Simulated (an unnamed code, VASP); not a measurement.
## BN in VASP and in the unnamed code

```
N B
1.0
     2.55394    0.00000    0.00000
    -1.27697    2.21178    0.00000
     0.00000    0.00000    4.22685
N B
2 2
Direct
  0.33333 0.66667 0.12528
  0.66667 0.33333 0.62528
  0.33333 0.66667 0.49972
  0.66667 0.33333 0.99972
```

Alike in both runs: functional PBE0; k mesh 8 × 8 × 4; occupations fermi-dirac, width 0.05 eV; no spin polarisation.

|  | VASP | unnamed code |
| --- | --- | --- |
| version | VASP 6.6.1 | unnamed code |
| potentials or method | VASP PAW PBE potentials, release 64 (N, B) | unnamed-code PAW |
| plane-wave cutoff (eV) | 520 | 420 |
| valence electrons in the cell | 16 | 16 |
| task | single point | band structure |

VASP gave:

```
gap on the k mesh at the Fermi level (eV)                     : 7.62
pressure (GPa)                                                : -8.7
traceless stress, the component that is largest in VASP (GPa) : -0.81
rms of the force components (eV/Å)                            : 0.019
```

Task: Estimate the unnamed code's values.

Result: gap on the k mesh at the Fermi level (eV): 7.63; pressure (GPa): -9.1; traceless stress, the component that is largest in VASP (GPa): -0.79; rms of the force components (eV/Å): 0.020.

Atom by atom the forces differ by 0.002 eV/Å (rms over components).

Cost of the runs:

- unnamed code: 26 s of wall time on 1 NVIDIA H100 GPU, with 2 threads of an AMD EPYC 7R13 (Zen 3).

Each time is that of a single run on a host shared with other jobs, which can slow it. A time includes anything else that the run computed. The unnamed code was a development build.
